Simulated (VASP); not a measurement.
# Sr8Ti8O23 (a cell with a defect) in VASP: single point with PBE0

Aim: the single point of Sr8Ti8O23 (a cell with a defect) with PBE0.

Everything below comes from runs of VASP 6.6.1. Logs are shortened: lines on timing, memory, paths and dates and some standing lists are left out, and cuts for length are marked.

### Step 1. The cell of the first run

The cell holds a defect, 39 atoms: a = 7.873 Å, b = 7.873 Å, c = 7.873 Å, α = 90.00°, β = 90.00°, γ = 90.00°.

### Step 2. Single point, PBE0

Input file POSCAR:

```
Sr8Ti8O23
1.0
    7.8730892700      0.0000000000      0.0000000000
    0.0000000000      7.8730892700      0.0000000000
    0.0000000000      0.0000000000      7.8730892700
Sr Ti O
8 8 23
Direct
    0.0146084200     -0.0047725500      0.0089085100
    0.0201783400     -0.0090572400      0.5088995300
    0.0063049100      0.4891495500      0.0100892300
    0.0071122000      0.4824790100      0.5086539100
    0.5039661600     -0.0131386400      0.0139596300
    0.5083660600     -0.0170846400      0.5046152200
    0.5142893100      0.4961413600      0.0099002500
    0.5142324300      0.4890666300      0.5016830600
    0.2653501800      0.2441468500      0.2622561600
    0.2684823500      0.2382269400      0.7624757900
    0.2587354000      0.7329886200      0.2625682000
    0.2628730900      0.7296758000      0.7627601100
    0.7629249600      0.2311454800      0.2635032600
    0.7619942300      0.2318500100      0.7649287500
    0.7704061300      0.7361508900      0.2645741500
    0.7666590200      0.7377243800      0.7640957500
    0.2576136500      0.0089706100      0.2705422900
    0.2251213000      0.2493635000     -0.0056210500
   -0.0043728000      0.2647297500      0.2543313800
    0.2668825800      0.0085629000      0.7256851200
    0.2560235500      0.2851136100      0.4941191900
   -0.0097684300      0.2293662900      0.7234895100
    0.2602679000      0.7693398400     -0.0050503100
    0.0002476000      0.7508030800      0.2133067800
    0.2073431100      0.5070265800      0.7591957800
    0.2155609300      0.7349668600      0.4910146400
   -0.0075785500      0.7907926500      0.7613967000
    0.7438411100      0.0045692900      0.2187900100
    0.7588424800      0.2787945200     -0.0077880000
    0.4965282400      0.2691674200      0.2237545200
    0.7069319200      0.0072038000      0.7613436900
    0.7236652500      0.2388314300      0.4912624000
    0.4925115100      0.2894481700      0.7565149900
    0.7459694500      0.5084724900      0.2598816900
    0.7219995500      0.7425351600     -0.0083329500
    0.4920503100      0.7459500900      0.2572847100
    0.7657300600      0.5093090200      0.7214862800
    0.7641123900      0.7840119700      0.4908789200
    0.4898668700      0.7318778600      0.7175581100
```

Input file INCAR.step1:

```
SYSTEM = Sr8Ti8O23
  PREC = Accurate
  ENCUT = 520
  EDIFF = 1E-5
  ISMEAR = -1
  SIGMA = 0.01
  LREAL = Auto
  LASPH = .TRUE.
  NELM = 120
  ALGO = Normal
  ISIF = 2
  LWAVE = .TRUE.
  GGA = PE
  NBANDS = 182
  GGA_COMPAT = .FALSE.
```

Input file INCAR.step2:

```
SYSTEM = Sr8Ti8O23
  PREC = Accurate
  ENCUT = 520
  EDIFF = 1E-6
  ISMEAR = -1
  SIGMA = 0.01
  LREAL = Auto
  LASPH = .TRUE.
  NELM = 120
  ALGO = Normal
  ISIF = 2
  LWAVE = .FALSE.
  LCHARG = .TRUE.
  GGA = PE
  LHFCALC = .TRUE.
  AEXX = 0.25
  PRECFOCK = Fast
  LELF = .TRUE.
  LVHAR = .TRUE.
  ISTART = 1
  NBANDS = 182
  GGA_COMPAT = .FALSE.
```

Input file KPOINTS:

```
Automatic mesh
0
G
  1 1 1
  0 0 0
```

Potentials or basis: VASP PAW PBE potentials, release 64 (Sr_sv, Ti_sv, O).

Command:

```console
> cat potpaw_PBE.64/Sr_sv/POTCAR potpaw_PBE.64/Ti_sv/POTCAR potpaw_PBE.64/O/POTCAR > POTCAR
> cp INCAR.step1 INCAR
> mpirun -np 1 vasp_gam > vasp.out
> cp INCAR.step2 INCAR
> mpirun -np 1 vasp_gam > vasp.out
```

OUTCAR:

```text
SYSTEM = Sr8Ti8O23
   PREC = Accurate
   ENCUT = 520
   EDIFF = 1E-6
   ISMEAR = -1
   LREAL = Auto
   LASPH = .TRUE.
   NELM = 120
   ISIF = 2
   GGA = PE
   LHFCALC = .TRUE.
   AEXX = 0.25
   PRECFOCK = Fast
   ISTART = 1

 ion  position               nearest neighbor table
   1  0.015  0.995  0.009-  24 2.51  27 2.53  18 2.60  23 2.63  28 2.70  17 2.81  19 2.87  22 2.91
                            20 2.99  29 3.01  35 3.05  31 3.11  14 3.33  13 3.38  10 3.38  16 3.41
   2  0.020  0.991  0.509-  22 2.54  26 2.54  27 2.55  20 2.59  38 2.60  17 2.65  19 2.95  21 2.97
                            24 3.00  32 3.05  28 3.16  31 3.17  13 3.38  11 3.38   9 3.39  15 3.40
   3  0.006  0.489  0.010-  25 2.54  18 2.56  29 2.56  24 2.61  19 2.61  34 2.84  37 2.96  23 2.98
                            35 3.00  22 3.05  27 3.08  16 3.34  15 3.35  12 3.38  14 3.40  11 3.40
   4  0.007  0.482  0.509-  21 2.50  25 2.53  37 2.54  26 2.58  22 2.62  19 2.64  34 2.85  32 2.95
                            38 3.05  27 3.14  24 3.14  15 3.34  13 3.37   9 3.38  11 3.40  16 3.42
   5  0.504  0.987  0.014-  28 2.49  31 2.56  23 2.58  35 2.58  36 2.70  30 2.77  17 2.81  20 2.94
                            18 3.02  29 3.06  39 3.08  33 3.13  10 3.36   9 3.38  11 3.40  12 3.41
   6  0.508  0.983  0.505-  38 2.55  31 2.56  20 2.59  39 2.60  32 2.64  36 2.70  17 2.71  28 2.92
                            26 3.02  21 3.10  33 3.13  30 3.16  11 3.37  13 3.38   9 3.40  15 3.41
   7  0.514  0.496  0.010-  30 2.46  35 2.54  29 2.58  33 2.58  34 2.69  36 2.77  23 2.94  39 2.96
                            18 3.00  37 3.01  25 3.12  12 3.33  16 3.36  11 3.39  15 3.41  10 3.42
   8  0.514  0.489  0.502-  33 2.55  39 2.57  32 2.57  21 2.59  37 2.63  34 2.64  30 2.79  36 2.80
                            38 3.04  26 3.05  25 3.16   9 3.33  11 3.36  15 3.37  13 3.39  12 3.42
   9  0.265  0.244  0.262-  17 1.85  21 1.86  30 1.86  19 2.13  18 2.13   8 3.33   4 3.38   5 3.38
                             2 3.39   6 3.40   1 3.42   7 3.42   3 3.44
  10  0.268  0.238  0.762-  33 1.81  20 1.83  18 1.86  21 2.15  25 2.17  22 2.21   5 3.36   1 3.38
                             2 3.41   7 3.42   6 3.42   8 3.44   4 3.45   3 3.46
  11  0.259  0.733  0.263-  26 1.83  36 1.84  24 2.08  23 2.13  17 2.17   8 3.36   6 3.37   2 3.38
                             7 3.39   5 3.40   4 3.40   3 3.40   1 3.46
  12  0.263  0.730  0.763-  25 1.81  39 1.82  23 1.85  26 2.17  27 2.18  20 2.22   7 3.33   3 3.38
                             5 3.41   8 3.42   6 3.44   4 3.44   2 3.45   1 3.46
  13  0.763  0.231  0.264-  32 1.82  28 1.82  19 1.85  30 2.14  29 2.17  34 2.19   4 3.37   1 3.38
                             2 3.38   6 3.38   8 3.39   5 3.42   3 3.43   7 3.49
  14  0.762  0.232  0.765-  31 1.82  22 1.83  29 1.83  33 2.17  32 2.18  37 2.21   1 3.33   3 3.40
                             4 3.42   5 3.42   2 3.43   7 3.44   6 3.47   8 3.49
  15  0.770  0.736  0.265-  34 1.80  38 1.82  24 1.86  28 2.15  35 2.18  36 2.19   4 3.34   3 3.35
                             8 3.37   2 3.40   6 3.41   7 3.41   1 3.45   5 3.49
  16  0.767  0.738  0.764-  27 1.83  35 1.83  37 1.83  31 2.17  38 2.18  39 2.21   3 3.34   7 3.36
                             1 3.41   4 3.42   5 3.46   2 3.46   6 3.47   8 3.47
  17  0.258  0.009  0.271-   9 1.85  11 2.17   2 2.65   6 2.71   5 2.81   1 2.81
  18  0.225  0.249  0.994-  10 1.86   9 2.13   3 2.56   1 2.60   7 3.00   5 3.02
  19  0.996  0.265  0.254-  13 1.85   9 2.13   3 2.61   4 2.64   1 2.87   2 2.95
  20  0.267  0.009  0.726-  10 1.83  12 2.22   6 2.59   2 2.59   5 2.94   1 2.99
  21  0.256  0.285  0.494-   9 1.86  10 2.15   4 2.50   8 2.59   2 2.97   6 3.10
  22  0.990  0.229  0.723-  14 1.83  10 2.21   2 2.54   4 2.62   1 2.91   3 3.05
[... 15 lines left out ...]
  38  0.764  0.784  0.491-  15 1.82  16 2.18   6 2.55   2 2.60   8 3.04   4 3.05
  39  0.490  0.732  0.718-  12 1.82  16 2.21   8 2.57   6 2.60   7 2.96   5 3.08

  LATTYP: Found a simple cubic cell.
 ALAT       =     7.8730892700

  Lattice vectors:

 A1 = (   7.8730892700,   0.0000000000,   0.0000000000)
 A2 = (   0.0000000000,   7.8730892700,   0.0000000000)
 A3 = (   0.0000000000,   0.0000000000,   7.8730892700)

Analysis of symmetry for initial positions (statically):
=====================================================================
 Subroutine PRICEL returns:
 Original cell was already a primitive cell.

 Routine SETGRP: Setting up the symmetry group for a
 simple cubic supercell.

 Subroutine GETGRP returns: Found  1 space group operations
 (whereof  1 operations were pure point group operations)
 out of a pool of 48 trial point group operations.

The static configuration has the point symmetry C_1 .

Analysis of symmetry for dynamics (positions and initial velocities):
=====================================================================
 Subroutine PRICEL returns:
 Original cell was already a primitive cell.

 Routine SETGRP: Setting up the symmetry group for a
 simple cubic supercell.

 Subroutine GETGRP returns: Found  1 space group operations
 (whereof  1 operations were pure point group operations)
 out of a pool of 48 trial point group operations.

[... 119 lines left out ...]
     0.127014945  0.127014945  0.127014945

  Shift w.r.t. Gamma in fractional coordinates (k-lattice)
     0.000000000  0.000000000  0.000000000

 Subroutine IBZKPT returns following result:
 ===========================================

 Found      1 irreducible k-points:

 Following reciprocal coordinates:
            Coordinates               Weight
  0.000000  0.000000  0.000000      1.000000
   k-points           NKPTS =      1   k-points in BZ     NKDIM =      1   number of bands    NBANDS=    182
   number of dos      NEDOS =    301   number of ions     NIONS =     39
   total plane-waves  NPLWV = 216000
   dimension x,y,z NGX =    60 NGY =   60 NGZ =   60
   dimension x,y,z NGXF=   120 NGYF=  120 NGZF=  120
   ions per type =               8   8  23
   NGX,Y,Z   is equivalent  to a cutoff of  12.67, 12.67, 12.67 a.u.
   NGXF,Y,Z  is equivalent  to a cutoff of  25.34, 25.34, 25.34 a.u.
 SYSTEM =  Sr8Ti8O23
   PREC   = accura    normal or accurate (medium, high low for compatibility)
   ISTART =      1    job   : 0-new  1-cont  2-samecut
   ICHARG =      0    charge: 1-file 2-atom 10-const
   ISPIN  =      1    spin polarized calculation?
   LNONCOLLINEAR =      F non collinear calculations
   LSORBIT =      F    spin-orbit coupling
   LASPH  =      T    aspherical Exc in radial PAW
   ENCUT  =  520.0 eV  38.22 Ry    6.18 a.u.  14.64 14.64 14.64*2*pi/ulx,y,z
   NELM   =    120;   NELMIN=  2; NELMDL=  0     # of ELM steps
   EDIFF  = 0.1E-05   stopping-criterion for ELM
   LREAL  =      T    real-space projection
   EDIFFG = 0.1E-04   stopping-criterion for IOM
   NSW    =      0    number of steps for IOM
   IBRION =     -1    ionic relax: 0-MD 1-quasi-New 2-CG
   NFREE  =      0    steps in history (QN), initial steepest desc. (CG)
   ISIF   =      2    stress and relaxation
   ISYM   =      3    0-nonsym 1-usesym 2-fastsym
   POTIM  = 0.5000    time-step for ionic-motion
   TEBEG  =    0.0;   TEEND  =   0.0 temperature during run
   PSTRESS=    0.0 pullay stress
   NELECT =     314.0000    total number of electrons
   NUPDOWN=      -1.0000    fix difference up-down
   EMIN   =  10.00;   EMAX   =-10.00  energy-range for DOS
   EFERMI =   0.00;   METHOD = LEGACY
   ISMEAR =    -1;   SIGMA  =   0.01  broadening in eV -4-tet -1-fermi 0-gaus
   EFERMI_NEDOS =   21; number of points for ismear=-14 and -15
   IALGO  =     38    algorithm
   IMIX   =      1    mixing-type and parameters
     AMIX     =   0.40;   BMIX     =  1.00
     AMIX_MAG =   1.60;   BMIX_MAG =  1.00
  volume/ion in A,a.u.               =      12.51        84.44
  Fermi-wavevector in a.u.,A,eV,Ry     =   1.413317  2.670782 27.177155  1.997465
  Thomas-Fermi vector in A             =   2.534975
   LORBIT       =      0    0 simple, 1 ext, 2 COOP (PROOUT), +10 PAW based schemes
   GGA     = PE    functional components
   LHFCALC =     T    Hartree Fock is set to
   PRECFOCK=fast      Normal, Fast or Accurate (Low or Medium for compatibility)
   ENCUT4O =  -1.0   cutoff for four orbital integrals eV
   NKREDX  =     1    reduce k-point grid by
   NKREDY  =     1    reduce k-point grid by
   NKREDZ  =     1    reduce k-point grid by
   AEXX    =    0.2500 exact exchange contribution
   HFSCREEN=    0.0000 screening length (either q_TF or 0.3 A-1)
   HFSCREENC=   0.0000 screening length for correlation (either q_TF or 0.3 A-1)
   ENCUTFOCK=  -1.0 apply spherical cutoff to Coloumb kernel
   IVDW    =     0    specifies the selected vdW correction
   LEPSILON=     F    determine dielectric tensor
   LRPA    =     F    only Hartree local field effects (RPA)
 non-spin polarized calculation
  energy-cutoff  :      520.00
  volume of cell :      488.02
 maximum number of plane-waves:      6603
 NGX is ok and might be reduce to    60
  NGX = 30; NGY = 30; NGZ = 30

 number of electron     314.0000020 magnetization

 Free energy of the ion-electron system (eV)
  ---------------------------------------------------
  ext. energy  EPLUGINS =         0.00000000
  ---------------------------------------------------
  free energy    TOTEN  =      -398.28233147 eV

  energy without entropy =     -398.28233147  energy(sigma->0) =     -398.28233147

 E-fermi :   5.4143     XC(G=0):  -8.6832

 val. band max:        4.9684732482   @ k =   0.0000   0.0000   0.0000
 cond. band min:       7.5406360520   @ k =   0.0000   0.0000   0.0000
 fundamental gap:      2.5721628038
 Fermi energy:         5.4142905688

 k-point     1 :       0.0000    0.0000    0.0000
  band No.  band energies     occupation
      1     -58.2568      2.00000
      2     -58.2217      2.00000
      3     -58.2026      2.00000
      4     -58.1642      2.00000
      5     -58.1097      2.00000
      6     -58.1026      2.00000
[... 161 lines left out ...]
    168       8.6214      0.00000
    169       8.6674      0.00000
 [bands above 169 left out]

------------------------ aborting loop because EDIFF is reached ----------------------------------------

  FORCE on cell =-STRESS in cart. coord.  units (eV):
  Direction    XX          YY          ZZ          XY          YZ          ZX
  --------------------------------------------------------------------------------------
  -------------------------------------------------------------------------------------
  Total       -2.9393452     -1.1566821     -3.2992573     -2.6702306     -2.7123657      2.4138134
  in kB       -9.6499629     -3.7974238    -10.8315657     -8.7664513     -8.9047821      7.9246255
  external PRESSURE =      -8.0929841 kB  Pullay stress =       0.0000000 kB

 VOLUME and BASIS-vectors are now :
 -----------------------------------------------------------------------------
  energy-cutoff  :      520.00
  volume of cell :      488.02
      direct lattice vectors                 reciprocal lattice vectors
     7.873089270  0.000000000  0.000000000     0.127014945  0.000000000  0.000000000
     0.000000000  7.873089270  0.000000000     0.000000000  0.127014945  0.000000000
     0.000000000  0.000000000  7.873089270     0.000000000  0.000000000  0.127014945

 POSITION                                       TOTAL-FORCE (eV/Angst)
 -----------------------------------------------------------------------------------
      0.11501      7.83551      0.07014         0.004196     -0.017557     -0.004793
      0.15887      7.80178      4.00661         0.020262     -0.022606      0.005791
      0.04964      3.85112      0.07943        -0.057445     -0.004119     -0.038863
      0.05599      3.79860      4.00468        -0.003326      0.017989      0.041202
      3.96777      7.76965      0.10991        -0.004866     -0.030947      0.020583
      4.00241      7.73858      3.97288        -0.018213     -0.029575     -0.012932
[... 31 lines left out ...]
      6.01593      6.17260      3.86473         0.063735     -0.161768     -0.169608
      3.85677      5.76214      5.64940        -0.183163     -0.035131      0.169564
 -----------------------------------------------------------------------------------
    total drift:                                0.051485     -0.081199      0.090845

  FREE ENERGIE OF THE ION-ELECTRON SYSTEM (eV)
  ---------------------------------------------------
  free  energy   TOTEN  =      -398.2823314725 eV

  energy  without entropy=     -398.2823314725  energy(sigma->0) =     -398.28233147
```

Run time: 32 min. Hardware: 1 thread of Intel Xeon 8259CL, shared host; peak memory 0.57 GiB.

Results:

```
Free energy            : -398.2823 eV
Pressure               : -0.8 GPa
Largest force          : 0.282 eV/Å
Band gap on the k mesh : 2.57 eV
```

Forces on the atoms (eV/Å):
```
Sr   0.004 -0.018 -0.005
Sr   0.020 -0.023  0.006
Sr  -0.057 -0.004 -0.039
Sr  -0.003  0.018  0.041
Sr  -0.005 -0.031  0.021
Sr  -0.018 -0.030 -0.013
Sr   0.055  0.023  0.000
Sr   0.006  0.022 -0.001
Ti  -0.056 -0.090 -0.025
Ti  -0.011  0.061 -0.128
Ti  -0.038  0.186 -0.054
Ti  -0.043  0.017 -0.118
Ti  -0.129  0.079 -0.042
Ti  -0.026  0.022 -0.049
Ti  -0.135 -0.006 -0.052
Ti  -0.035  0.050 -0.037
O    0.044  0.255 -0.029
O    0.144 -0.072 -0.082
O   -0.092 -0.129  0.064
O    0.028  0.225  0.159
O    0.061 -0.157 -0.085
O   -0.185 -0.006  0.159
O    0.047 -0.142 -0.193
O   -0.185 -0.062  0.159
O    0.173  0.139  0.089
O    0.104 -0.039  0.047
O   -0.179 -0.169  0.063
O    0.123  0.202  0.154
O    0.054 -0.161 -0.155
O   -0.079 -0.141  0.129
O    0.180  0.180  0.054
O    0.154 -0.073 -0.192
O   -0.183 -0.172  0.072
O    0.127  0.170  0.056
O    0.165 -0.076 -0.191
O    0.037 -0.040  0.059
O    0.050  0.188  0.157
O    0.064 -0.162 -0.170
O   -0.183 -0.035  0.170
```

Stress tensor (GPa, compression positive):
```
-0.96 -0.88  0.79
-0.88 -0.38 -0.89
 0.79 -0.89 -1.08
```

Caveat: the k points lie up to 0.80 Å⁻¹ apart; the PAW data sets were made with another functional, which shifts forces and pressure a little.
